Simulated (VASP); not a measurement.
Write the native input for VASP 6.6.1 that does the following.

| Quantity | Value |
| --- | --- |
| Task | single point |
| Functional | BLYP |
| Potentials or basis | VASP PAW PBE potentials, release 64 (N_h) |
| Cutoff | 1000 eV |
| k mesh | 1 × 1 × 1 |
| Occupations | fermi-dirac, width 0.01 eV |
| Spin | no spin polarisation |
| Dipole correction | no |
| Further INCAR settings | ALGO = Normal; EDIFF = 1e-06; NBANDS = 12; NELMDL = -8 |

The structure of N2 lies in POSCAR:

```
N
1.0
   12.0000000000      0.0000000000      0.0000000000
    0.0000000000     12.3000000000      0.0000000000
    0.0000000000      0.0000000000     12.6000000000
N
2
Direct
    0.5000000000      0.5000000000      0.4563265462
    0.5000000000      0.5000000000      0.5436734538
```

One way to write it, as run:

INCAR

```
SYSTEM = N
PREC = Accurate ; ENCUT = 1000
EDIFF = 1E-6 ; ISMEAR = -1
SIGMA = 0.01 ; LREAL = .FALSE.
LASPH = .TRUE. ; NELM = 120
ALGO = Normal ; ISIF = 2
LWAVE = .FALSE. ; LCHARG = .FALSE.
GGA = B5 ; ALDAX = 1.0
AGGAX = 1.0 ; AGGAC = 1.0
ALDAC = 0.0 ; NBANDS = 12
GGA_COMPAT = .FALSE. ; NELMDL = -8
```

KPOINTS

```
regular mesh
0
G
  1 1 1
  0 0 0
```

Potentials or basis: VASP PAW PBE potentials, release 64 (N_h).

The run is started by

```sh
$ cat potpaw_PBE.64/N_h/POTCAR > POTCAR
$ mpirun -np 1 vasp_gam > vasp.out
```

Results of the run:

* Largest force: 0.158 eV/Å
* Gap between the frontier levels: 8.31 eV

Caveat: the PAW data sets were made with another functional, which shifts forces and pressure a little.

It took 8.2 min on 1 thread of Intel(R) Xeon(R) Platinum 8259CL CPU @ 2.50GHz (Skylake/Cascade Lake) (shared host), peak memory 3 GiB.
